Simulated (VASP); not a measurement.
Wanted: the native input for a VASP 6.6.1 run.

```
Task                   : relaxation of cell and atoms
Functional             : r2SCAN
Potentials or basis    : VASP PAW PBE potentials, release 64 (K_sv, Mg, F)
Cutoff                 : 600 eV
k mesh                 : 6 × 6 × 6
Occupations            : fermi-dirac, width 0.02 eV
Spin                   : no spin polarisation
Dipole correction      : no
Further INCAR settings : ALGO = Normal; EDIFF = 1e-06; IBRION = 2; EDIFFG = -0.005; NSW = 80; ISIF = 3
```

The system is KMgF3.

```xyz
5
Lattice="4.0542 0.0000 0.0000 0.0000 4.0542 0.0000 0.0000 0.0000 4.0542" Properties=species:S:1:pos:R:3 pbc="T T T"
K     2.0271    2.0271    2.0271
Mg    0.0000    0.0000    0.0000
F     2.0271    0.0000    0.0000
F     0.0000    2.0271    0.0000
F     0.0000    0.0000    2.0271
```

One way to write it, as run:

POSCAR

```
KMgF3
1.0
    4.0541864013      0.0000000000      0.0000000000
    0.0000000000      4.0541864013      0.0000000000
    0.0000000000      0.0000000000      4.0541864013
K Mg F
1 1 3
Direct
    0.5000000000      0.5000000000      0.5000000000
    0.0000000000      0.0000000000      0.0000000000
    0.5000000000      0.0000000000      0.0000000000
    0.0000000000      0.5000000000      0.0000000000
    0.0000000000      0.0000000000      0.5000000000
```

INCAR.step1

```
SYSTEM = KMgF3
PREC     = Accurate       ! precision mode
ENCUT    = 600            ! plane-wave cutoff, eV
ISMEAR   = -1             ! smearing method
SIGMA    = 0.02           ! smearing width, eV
LREAL    = .FALSE.        ! projectors in reciprocal space
LASPH    = .TRUE.         ! aspherical terms in the spheres
NELM     = 80             ! most SCF steps
GGA      = PE             ! functional
ALGO     = Normal         ! electronic algorithm
EDIFF    = 1E-4           ! SCF threshold, eV
LWAVE    = .TRUE.         ! write WAVECAR
LCHARG   = .FALSE.        ! write CHGCAR
```

INCAR.step2

```
SYSTEM = KMgF3
PREC     = Accurate       ! precision mode
ENCUT    = 600            ! plane-wave cutoff, eV
EDIFF    = 1E-6           ! SCF threshold, eV
ISMEAR   = -1             ! smearing method
SIGMA    = 0.02           ! smearing width, eV
LREAL    = .FALSE.        ! projectors in reciprocal space
LASPH    = .TRUE.         ! aspherical terms in the spheres
NELM     = 80             ! most SCF steps
ALGO     = Normal         ! electronic algorithm
ISIF     = 3              ! what is computed and relaxed
LWAVE    = .FALSE.        ! write WAVECAR
LCHARG   = .FALSE.        ! write CHGCAR
METAGGA  = R2SCAN         ! meta-GGA
LMIXTAU  = .TRUE.       
IBRION   = 2              ! ionic algorithm
NSW      = 80             ! ionic steps
EDIFFG   = -0.005         ! ionic threshold
ISTART   = 1
```

KPOINTS

```
regular mesh
0
G
  6 6 6
  0 0 0
```

Potentials or basis: VASP PAW PBE potentials, release 64 (K_sv, Mg, F).

The run is started by

```sh
$ cat potpaw_PBE.64/K_sv/POTCAR potpaw_PBE.64/Mg/POTCAR potpaw_PBE.64/F/POTCAR > POTCAR
$ cp INCAR.step1 INCAR
$ mpirun -np 1 vasp_std > vasp.out
$ cp INCAR.step2 INCAR
$ mpirun -np 1 vasp_std > vasp.out
```

Results of the run:

```
Relaxed volume                        : 12.49 Å³/atom
Relaxed cell                          : a = 3.968 Å, b = 3.968 Å, c = 3.968 Å, α = 90.00°, β = 90.00°, γ = 90.00°
Space group after relaxing (to 0.1 Å) : Pm-3m (No. 221)
Energy gained by relaxing             : 12.5 meV/atom
Ionic steps                           : 3
Pressure after relaxing               : 0.0 GPa
Band gap on the k mesh                : 8.36 eV (least direct gap 8.68 eV)
```

Caveat: the PAW data sets were made with another functional, which shifts forces and pressure a little.

Wall time 3.2 min on 1 thread of Intel(R) Xeon(R) Platinum 8259CL CPU @ 2.50GHz (Skylake/Cascade Lake) (shared host), peak memory 0.22 GiB.
